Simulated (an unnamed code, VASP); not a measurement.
**One calculation of WC, two programs**

The input POSCAR:

```
WC
1.0
    0.0000000000      2.1707571600      2.1707571600
    2.1926840000     -0.0219268400      2.1926840000
    2.1926840000      2.1926840000     -0.0219268400
W C
1 1
Direct
    0.0000000000      0.0000000000      0.0000000000
    0.5000000000      0.5000000000      0.5000000000
```

Contents of INCAR.step1:

```
SYSTEM = WC
PREC     = Accurate       ! precision mode
ENCUT    = 520            ! plane-wave cutoff, eV
ISMEAR   = 0              ! smearing method
SIGMA    = 0.15           ! smearing width, eV
LREAL    = .False.        ! projectors in reciprocal space
LASPH    = .True.         ! aspherical terms in the spheres
NELM     = 100            ! most SCF steps
NBANDS   = 16             ! bands
GGA      = PE             ! functional
ALGO     = Normal         ! electronic algorithm
EDIFF    = 1E-4           ! SCF threshold, eV
LWAVE    = .True.         ! write WAVECAR
LCHARG   = .False.        ! write CHGCAR
```

Contents of INCAR.step2:

```
SYSTEM = WC
PREC     = Accurate       ! precision mode
ENCUT    = 520            ! plane-wave cutoff, eV
EDIFF    = 1E-6           ! SCF threshold, eV
ISMEAR   = 0              ! smearing method
SIGMA    = 0.15           ! smearing width, eV
LREAL    = .False.        ! projectors in reciprocal space
LASPH    = .True.         ! aspherical terms in the spheres
NELM     = 100            ! most SCF steps
ALGO     = Normal         ! electronic algorithm
ISIF     = 2              ! what is computed and relaxed
LWAVE    = .False.        ! write WAVECAR
LCHARG   = .False.        ! write CHGCAR
METAGGA  = R2SCAN         ! meta-GGA
LMIXTAU  = .True.       
NBANDS   = 16             ! bands
ISTART   = 1
```

File KPOINTS:

```
Automatic mesh
0
Gamma
  18 18 18
  0 0 0
```

Input for the unnamed code:

```yaml
crystal:
  lattice:
    - [0.0, 2.17075716, 2.17075716]
    - [2.192684, -0.02192684, 2.192684]
    - [2.192684, 2.192684, -0.02192684]
  atoms:
    - { symbol: W, position: [0.0, 0.0, 0.0] }
    - { symbol: C, position: [0.5, 0.5, 0.5] }
basis:
  ecutwfc: 500
kpoints:
  mp_grid: { grid: [18, 18, 18] }
hamiltonian:
  xc: r2scan
scf:
  occupations: { method: gaussian, width: 0.15 }
output:
  forces: true
  stress: true
  eigenvalues: true
```

Change from the starting cell: strain -0.0200 x Voigt [0, 0, 0, 1, 0, 0], atoms carried along.

Alike in both runs: task single point; functional r2SCAN; k mesh 18 × 18 × 18; occupations gaussian, width 0.15 eV; no spin polarisation.

|  | VASP | unnamed code |
| --- | --- | --- |
| version | VASP 6.6.1 | unnamed code |
| potentials or method | VASP PAW PBE potentials, release 64 (W_sv, C) | scalar-relativistic, plane waves, PAW |
| plane-wave cutoff (eV) | 520 | 500 |
| valence electrons in the cell | 18 | 18 |

VASP gave:

- gap on the k mesh at the Fermi level (eV): none
- pressure (GPa): -3.6
- traceless stress, the component that is largest in VASP (GPa): 2.97

Problem. Estimate the unnamed code's values.

Solution. gap on the k mesh at the Fermi level (eV): none; pressure (GPa): -5.2; traceless stress, the component that is largest in VASP (GPa): 2.97.

VASP's potentials were made for PBE, not for r2SCAN. A gap of «none» marks a metal or a gap that the smearing closes. With one functional, cell and mesh, what is left measures potentials, basis and numerics.

Spin-orbit coupling is off throughout.

How long it took:

- unnamed code: 34 s of wall time on 1 thread of an Intel Xeon at 2.7 GHz, started by `dft run input.yaml --threads 1 --pin off --max-ram 2560MiB --backend cpu --events-out ev --progress --plain --runs-dir out`.

Each run was timed once on a host shared with other jobs, which can slow it. A run may also have computed things that aren't shown. The unnamed code was a development build. These times show the scale of the cost.
